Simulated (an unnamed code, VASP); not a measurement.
**As in VASP and in the unnamed code**

```
As
1.0
     2.98251    0.00000    0.00000
    -1.49125    2.58293    0.00000
     0.00000    0.00000    5.00516
As
2
Direct
  0.33333 0.66667 0.25000
  0.66667 0.33333 0.75000
```

Alike in both runs: functional PBE; k mesh 15 × 15 × 8; occupations fermi-dirac, width 0.08 eV; no spin polarisation.

The unnamed code relaxed the structure, and its values are those at the end. VASP's run is a single point on that final structure, the one shown.

|  | VASP | unnamed code |
| --- | --- | --- |
| version | VASP 6.6.1 | unnamed code |
| potentials or method | VASP PAW PBE potentials, release 64 (As) | PAW with the unnamed code's default frozen-core files, scalar-relativistic |
| plane-wave cutoff (eV) | 520 | 420 |
| valence electrons in the cell | 10 | 30 |

|  | VASP | unnamed code | unnamed code less VASP |
| --- | --- | --- | --- |
| pressure (GPa) | 0.0 | 0.0 | -0.05 |

VASP's potentials hold 10 valence electrons a cell and the unnamed code's 30, so a difference there can come from the potentials and not from the codes.
